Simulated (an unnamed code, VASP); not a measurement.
**MnAg2 in VASP and in the unnamed code**

```
Mn Ag
1.0
     0.00000    2.94385    2.94385
     2.94385    0.00000    2.94385
     2.94385    2.94385    0.00000
Mn Ag
1 2
Cartesian
  0.0000 0.0000 0.0000
  1.4719 1.4719 1.4719
  4.4158 4.4158 4.4158
```

Alike in both runs: task relaxation of cell and atoms; functional PBE; k mesh 6 × 6 × 6; occupations gaussian, width 0.1 eV; collinear spin.

|  | VASP | unnamed code |
| --- | --- | --- |
| version | VASP 6.6.1 | unnamed code |
| potentials or method | VASP PAW PBE potentials, release 64 (Mn_pv, Ag), cutoff 600 eV | scalar-relativistic, plane waves, PAW |
| valence electrons in the cell | 35 | 53 |

```csv
,VASP,unnamed code,unnamed code less VASP
"gap on the k mesh at the Fermi level, each at its own relaxed structure (eV)",none,none,-
net moment per atom (μB),1.44,1.44,+0.001
size of the moment on the site where the two differ most (μB),0.05,0.07,+0.017
relaxed volume (Å³/atom),20.31,20.29,-0.026
relaxed cell length with the largest relative difference (Å),4.417,4.415,-0.0019
```

Site moments also hang on the region over which each program counts them. A gap of «none» marks a metal or a gap that the smearing closes. VASP's potentials hold 35 valence electrons a cell and the unnamed code's 53, so a difference there can come from the potentials and not from the codes.

Noted on VASP's run: the volume moved by over 15 %.

Time and hardware:

|  | VASP | unnamed code |
| --- | --- | --- |
| wall time | not given | 8.8 s |
| run on | 1 core | 1 thread |
| processor | Intel Xeon 6975P-C | Intel Xeon 6975P-C (Granite Rapids) |
| launch command | `mpirun -np 1 vasp_std > vasp.out` | `dft run input.yaml --threads 1 --pin off --max-ram 2560MiB --backend cpu --events-out ev --progress --plain --runs-dir out` |

Each time is that of a single run on a shared host, so it is rough. The unnamed code's time covers its whole relaxation, of 5 steps. The unnamed code was a development build. These times show the scale of the cost.
